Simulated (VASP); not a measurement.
# Mn (Pm-3m) in VASP: further runs

The runs below take Mn through single point, with PBEsol.

Everything below comes from runs of VASP 6.6.1. Logs are shortened: lines on timing, memory, paths and dates and some standing lists are left out, and cuts for length are marked.

### Step 1. The cell of the first run

Symmetry: Pm-3m, No. 221, cubic system. Conventional cell: a = 2.312 Å, b = 2.312 Å, c = 2.312 Å, α = 90.00°, β = 90.00°, γ = 90.00°. Mn (site symmetry m-3m) has 6 Mn at 2.31 Å within 3.1 Å.

### Step 2. Single point, PBEsol (volume scaled by 1.08)

The input, INCAR:

```
SYSTEM = Mn
ALGO = Normal
EDIFF = 1E-6
ENCUT = 520
GGA = PS
ISIF = 2
ISMEAR = -1
LASPH = .TRUE.
LCHARG = .FALSE.
LREAL = .FALSE.
LWAVE = .FALSE.
NBANDS = 12
NELM = 100
PREC = Accurate
SIGMA = 0.1
```

The input, KPOINTS:

```
k-points
0
G
  16 16 16
  0 0 0
```

The input, POSCAR:

```
Mn
1.0
    2.3117378289      0.0000000000      0.0000000000
    0.0000000000      2.3117378289      0.0000000000
    0.0000000000      0.0000000000      2.3117378289
Mn
1
Direct
    0.0000000000      0.0000000000      0.0000000000
```

Potentials or basis: VASP PAW PBE potentials, release 64 (Mn_pv).

Launch:

```console
$ cat potpaw_PBE.64/Mn_pv/POTCAR > POTCAR
$ mpirun -np 1 vasp_std > vasp.out
```

OUTCAR:

```text
SYSTEM = Mn
   EDIFF = 1E-6
   ENCUT = 520
   GGA = PS
   ISIF = 2
   ISMEAR = -1
   LASPH = .TRUE.
   LREAL = .FALSE.
   NELM = 100
   PREC = Accurate

 ion  position               nearest neighbor table
   1  0.000  0.000  0.000-

  LATTYP: Found a simple cubic cell.
 ALAT       =     2.3117378289

  Lattice vectors:

 A1 = (   2.3117378289,   0.0000000000,   0.0000000000)
 A2 = (   0.0000000000,   2.3117378289,   0.0000000000)
 A3 = (   0.0000000000,   0.0000000000,   2.3117378289)

Analysis of symmetry for initial positions (statically):
=====================================================================
 Subroutine PRICEL returns:
 Original cell was already a primitive cell.

 Routine SETGRP: Setting up the symmetry group for a
 simple cubic supercell.

 Subroutine GETGRP returns: Found 48 space group operations
 (whereof 48 operations were pure point group operations)
 out of a pool of 48 trial point group operations.

The static configuration has the point symmetry O_h .

Analysis of symmetry for dynamics (positions and initial velocities):
=====================================================================
 Subroutine PRICEL returns:
 Original cell was already a primitive cell.

 Routine SETGRP: Setting up the symmetry group for a
 simple cubic supercell.

 Subroutine GETGRP returns: Found 48 space group operations
 (whereof 48 operations were pure point group operations)
 out of a pool of 48 trial point group operations.

The dynamic configuration has the point symmetry O_h .

 Subroutine INISYM returns: Found 48 space group operations
 (whereof 48 operations are pure point group operations),
 and found     1 'primitive' translations

----------------------------------------------------------------------------------------

                                     Primitive cell

  volume of cell :      12.3542

  direct lattice vectors                    reciprocal lattice vectors
     2.311737829  0.000000000  0.000000000     0.432575004  0.000000000  0.000000000
     0.000000000  2.311737829  0.000000000     0.000000000  0.432575004  0.000000000
     0.000000000  0.000000000  2.311737829     0.000000000  0.000000000  0.432575004

  length of vectors
     2.311737829  2.311737829  2.311737829     0.432575004  0.432575004  0.432575004

  position of ions in fractional coordinates (direct lattice)
     0.000000000  0.000000000  0.000000000

  ion indices of the primitive-cell ions
   primitive index   ion index
                 1           1

----------------------------------------------------------------------------------------

 KPOINTS: k-points

Automatic generation of k-mesh.
 Grid dimensions read from file:
 generate k-points for:   16   16   16

 Generating k-lattice:

  Cartesian coordinates                     Fractional coordinates (reciprocal lattice)
     0.027035938  0.000000000  0.000000000     0.062500000  0.000000000  0.000000000
     0.000000000  0.027035938  0.000000000     0.000000000  0.062500000  0.000000000
     0.000000000  0.000000000  0.027035938     0.000000000  0.000000000  0.062500000

  Length of vectors
     0.027035938  0.027035938  0.027035938

  Shift w.r.t. Gamma in fractional coordinates (k-lattice)
     0.000000000  0.000000000  0.000000000

 Subroutine IBZKPT returns following result:
 ===========================================

 Found    165 irreducible k-points:

 Following reciprocal coordinates:
            Coordinates               Weight
  0.000000  0.000000  0.000000      1.000000
  0.062500  0.000000  0.000000      6.000000
  0.125000  0.000000  0.000000      6.000000
  0.187500  0.000000  0.000000      6.000000
  0.250000  0.000000  0.000000      6.000000
  0.312500  0.000000  0.000000      6.000000
[... 16 lines left out ...]
  0.437500  0.125000  0.000000     24.000000
  0.500000  0.125000  0.000000     12.000000
 [... further k-points ...]
   k-points           NKPTS =    165   k-points in BZ     NKDIM =    165   number of bands    NBANDS=     12
   number of dos      NEDOS =    301   number of ions     NIONS =      1
   total plane-waves  NPLWV =   5832
   dimension x,y,z NGX =    18 NGY =   18 NGZ =   18
   dimension x,y,z NGXF=    36 NGYF=   36 NGZF=   36
   ions per type =               1
   NGX,Y,Z   is equivalent  to a cutoff of  12.94, 12.94, 12.94 a.u.
   NGXF,Y,Z  is equivalent  to a cutoff of  25.89, 25.89, 25.89 a.u.
 SYSTEM =  Mn
   PREC   = accura    normal or accurate (medium, high low for compatibility)
   ISTART =      0    job   : 0-new  1-cont  2-samecut
   ICHARG =      2    charge: 1-file 2-atom 10-const
   ISPIN  =      1    spin polarized calculation?
   LNONCOLLINEAR =      F non collinear calculations
   LSORBIT =      F    spin-orbit coupling
   LASPH  =      T    aspherical Exc in radial PAW
   ENCUT  =  520.0 eV  38.22 Ry    6.18 a.u.   4.30  4.30  4.30*2*pi/ulx,y,z
   NELM   =    100;   NELMIN=  2; NELMDL= -5     # of ELM steps
   EDIFF  = 0.1E-05   stopping-criterion for ELM
   LREAL  =      F    real-space projection
   EDIFFG = 0.1E-04   stopping-criterion for IOM
   NSW    =      0    number of steps for IOM
   IBRION =     -1    ionic relax: 0-MD 1-quasi-New 2-CG
   NFREE  =      0    steps in history (QN), initial steepest desc. (CG)
   ISIF   =      2    stress and relaxation
   ISYM   =      2    0-nonsym 1-usesym 2-fastsym
   POTIM  = 0.5000    time-step for ionic-motion
   TEBEG  =    0.0;   TEEND  =   0.0 temperature during run
   PSTRESS=    0.0 pullay stress
   NELECT =      13.0000    total number of electrons
   NUPDOWN=      -1.0000    fix difference up-down
   EMIN   =  10.00;   EMAX   =-10.00  energy-range for DOS
   EFERMI =   0.00;   METHOD = LEGACY
   ISMEAR =    -1;   SIGMA  =   0.10  broadening in eV -4-tet -1-fermi 0-gaus
   EFERMI_NEDOS =   21; number of points for ismear=-14 and -15
   IALGO  =     38    algorithm
   IMIX   =      4    mixing-type and parameters
     AMIX     =   0.40;   BMIX     =  1.00
     AMIX_MAG =   1.60;   BMIX_MAG =  1.00
  volume/ion in A,a.u.               =      12.35        83.37
  Fermi-wavevector in a.u.,A,eV,Ry     =   1.665140  3.146658 37.724745  2.772691
  Thomas-Fermi vector in A             =   2.751562
   LORBIT       =      0    0 simple, 1 ext, 2 COOP (PROOUT), +10 PAW based schemes
   GGA     = PS    functional components
   LHFCALC =     F    Hartree Fock is set to
   AEXX    =    0.0000 exact exchange contribution
   IVDW    =     0    specifies the selected vdW correction
   LEPSILON=     F    determine dielectric tensor
   LRPA    =     F    only Hartree local field effects (RPA)
 non-spin polarized calculation
  energy-cutoff  :      520.00
  volume of cell :       12.35
 maximum number of plane-waves:       344
 NGX is ok and might be reduce to    18
   NGX =  9   NGY =  9   NGZ =  9

 number of electron      12.9999989 magnetization

 Free energy of the ion-electron system (eV)
  ---------------------------------------------------
  ext. energy  EPLUGINS =         0.00000000
  ---------------------------------------------------
  free energy    TOTEN  =        -8.75487801 eV

  energy without entropy =       -8.68929629  energy(sigma->0) =       -8.72208715

 E-fermi :   8.8042     XC(G=0): -13.2406

 val. band max:        8.7945973606   @ k =   0.5000   0.5000   0.0625
 cond. band min:       8.8132811561   @ k =   0.5000   0.4375   0.2500
 fundamental gap:      0.0186837955
 Fermi energy:         8.8041570102

 k-point     1 :       0.0000    0.0000    0.0000
  band No.  band energies     occupation
      1     -38.7680      2.00000
      2     -38.7680      2.00000
      3     -38.7680      2.00000
      4       0.9640      2.00000
      5       5.3227      2.00000
      6       5.3227      2.00000
      7      10.3729      0.00000
      8      10.3729      0.00000
      9      10.3729      0.00000
     10      28.6508      0.00000
     11      28.6508      0.00000
     12      28.6508      0.00000

 k-point     2 :       0.0625    0.0000    0.0000
  band No.  band energies     occupation
      1     -38.7988      2.00000
      2     -38.7654      2.00000
      3     -38.7654      2.00000
      4       1.0885      2.00000
      5       5.3472      2.00000
      6       5.4034      2.00000
      7      10.2981      0.00000
      8      10.2981      0.00000
      9      10.3787      0.00000
     10      27.3632      0.00000
     11      28.8356      0.00000
     12      28.8356      0.00000

 k-point     3 :       0.1250    0.0000    0.0000
  band No.  band energies     occupation
      1     -38.8862      2.00000
      2     -38.7580      2.00000
      3     -38.7580      2.00000
      4       1.4519      2.00000
      5       5.4178      2.00000
      6       5.6383      2.00000
      7      10.0902      0.00001
      8      10.0902      0.00001
      9      10.3952      0.00000
     10      25.0195      0.00000
     11      29.3745      0.00000
     12      29.3745      0.00000
[... 286 lines left out ...]
 k-point    23 :       0.4375    0.1250    0.0000
  band No.  band energies     occupation
      1     -39.5091      2.00000
      2     -38.8137      2.00000
      3     -38.6920      2.00000
      4       5.3617      2.00000
      5       6.2699      2.00000
      6       6.8289      2.00000
      7       8.7604      1.21535
      8       9.7657      0.00013
      9      10.2788      0.00000
     10      15.6388      0.00000
     11      29.2687      0.00000
     12      33.1160      0.00000

 k-point    24 :       0.5000    0.1250    0.0000
  band No.  band energies     occupation
      1     -39.5379      2.00000
      2     -38.8109      2.00000
      3     -38.6894      2.00000
      4       5.6543      2.00000
      5       6.3835      2.00000
      6       6.6022      2.00000
      7       8.7033      1.46538
      8       9.9961      0.00001
      9      10.2860      0.00000
     10      15.1363      0.00000
     11      29.5248      0.00000
     12      33.5396      0.00000

 [... further k-points ...]
[... 5 lines left out ...]
  --------------------------------------------------------------------------------------
  -------------------------------------------------------------------------------------
  Total       -1.1599566     -1.1599566     -1.1599566      0.0000000      0.0000000     -0.0000000
  in kB     -150.4307413   -150.4307413   -150.4307413      0.0000000      0.0000000     -0.0000000
  external PRESSURE =    -150.4307413 kB  Pullay stress =       0.0000000 kB

 VOLUME and BASIS-vectors are now :
 -----------------------------------------------------------------------------
  energy-cutoff  :      520.00
  volume of cell :       12.35
      direct lattice vectors                 reciprocal lattice vectors
     2.311737829  0.000000000  0.000000000     0.432575004  0.000000000  0.000000000
     0.000000000  2.311737829  0.000000000     0.000000000  0.432575004  0.000000000
     0.000000000  0.000000000  2.311737829     0.000000000  0.000000000  0.432575004

 POSITION                                       TOTAL-FORCE (eV/Angst)
 -----------------------------------------------------------------------------------
      0.00000      0.00000      0.00000         0.000000      0.000000      0.000000
 -----------------------------------------------------------------------------------
    total drift:                               -0.000000      0.000000     -0.000000

  FREE ENERGIE OF THE ION-ELECTRON SYSTEM (eV)
  ---------------------------------------------------
  free  energy   TOTEN  =        -8.7548780073 eV

  energy  without entropy=       -8.6892962945  energy(sigma->0) =       -8.72208715
```

Wall time 6.4 s (1 thread of Intel Xeon 6975P-C (Granite Rapids), shared host); peak memory 0.13 GiB.

What came out:

```
Free energy : -8.7549 eV
Pressure    : -15.0 GPa
```

Caveat: the cell differs from its parent crystal (volume scaled by 1.08); the PAW data sets were made with another functional, which shifts forces and pressure a little; the run has no spin polarisation. Spin polarisation is off, so any magnetic state and its effect on volume and gap are missing.

### Step 3. Single point, PBEsol (volume scaled by 1.12)

The input, INCAR:

```
  PREC = Accurate
  ENCUT = 520
  EDIFF = 1E-6
  ISMEAR = -1
  SIGMA = 0.1
  LREAL = F
  LASPH = T
  NELM = 80
  ALGO = Normal
  ISIF = 2
  LWAVE = F
  LCHARG = F
  GGA = PS
  NBANDS = 12
```

The input, KPOINTS:

```
Automatic mesh
0
Gamma
  16 16 16
```

The input, POSCAR:

```
Mn
1.0
    2.3399325324      0.0000000000      0.0000000000
    0.0000000000      2.3399325324      0.0000000000
    0.0000000000      0.0000000000      2.3399325324
Mn
1
Direct
    0.0000000000      0.0000000000      0.0000000000
```

Potentials or basis: VASP PAW PBE potentials, release 64 (Mn_pv).

Launch:

```console
$ cat potpaw_PBE.64/Mn_pv/POTCAR > POTCAR
$ mpirun -np 1 vasp_std > vasp.out
```

Wall time 6.9 s (1 thread of Intel Xeon 6975P-C (Granite Rapids), shared host); peak memory 0.13 GiB.

The run converged. Its results:

| Item | Value |
| --- | --- |
| Free energy | -8.7039 eV |
| Pressure | -20.6 GPa |

Levels at points of the mesh, in eV from the Fermi level:
| k point | band 2 | band 3 | band 4 | band 5 | band 6 | band 7 | band 8 | band 9 | band 10 | band 11 |
| --- | --- | --- | --- | --- | --- | --- | --- | --- | --- | --- |
| (0.00, 0.00, 0.00) | -47.58 | -47.58 | -7.66 | -3.32 | -3.32 | 1.49 | 1.49 | 1.49 | 19.40 | 19.40 |
| (0.50, 0.00, 0.00) | -47.52 | -47.52 | -3.45 | -2.66 | -0.97 | -0.14 | -0.14 | 1.63 | 6.04 | 21.87 |
| (0.50, 0.50, 0.00) | -48.19 | -47.46 | -4.43 | -2.08 | 0.20 | 0.20 | 2.63 | 5.67 | 5.67 | 12.15 |
| (0.50, 0.50, 0.50) | -48.10 | -48.10 | -3.04 | -3.04 | -3.04 | 2.71 | 2.71 | 11.88 | 13.07 | 13.07 |

Caveat: the cell differs from its parent crystal (volume scaled by 1.12); the PAW data sets were made with another functional, which shifts forces and pressure a little; the run has no spin polarisation.

### Step 4. Single point, PBEsol

This run uses another cell than the first one, of 11.44 Å³/atom, 0.926 times its volume.

The input, INCAR:

```
PREC = Accurate ; ENCUT = 520
EDIFF = 1E-6 ; ISMEAR = -1
SIGMA = 0.1 ; LREAL = F
LASPH = T ; NELM = 60
ALGO = Normal ; ISIF = 2
LWAVE = F ; LCHARG = F
GGA = PS ; NBANDS = 12
```

The input, KPOINTS:

```
regular mesh
0
Gamma
  23 23 23
```

The input, POSCAR:

```
Mn
1.0
    2.2531874726      0.0000000000      0.0000000000
    0.0000000000      2.2531874726      0.0000000000
    0.0000000000      0.0000000000      2.2531874726
Mn
1
Direct
    0.0000000000      0.0000000000      0.0000000000
```

Launch:

```console
$ cat potpaw_PBE.64/Mn_pv/POTCAR > POTCAR
$ mpirun -np 1 vasp_std > vasp.out
```

Run time: 14 s. Hardware: 1 thread of Intel Xeon 6975P-C (Granite Rapids), shared host; peak memory 0.15 GiB.

The run converged. Its results:

| Item | Value |
| --- | --- |
| Free energy | -8.8014 eV |
| Pressure | 0.3 GPa |

Levels at points of the mesh, in eV from the Fermi level:
```tsv
k point	band 4	band 5	band 6	band 7	band 8	band 9
(0.00, 0.00, 0.00)	-8.21	-3.86	-3.86	1.75	1.75	1.75
```

Caveat: the PAW data sets were made with another functional, which shifts forces and pressure a little; the run has no spin polarisation. Spin polarisation is off, so any magnetic state and its effect on volume and gap are missing.

(Part 1 of 2 ends here.)
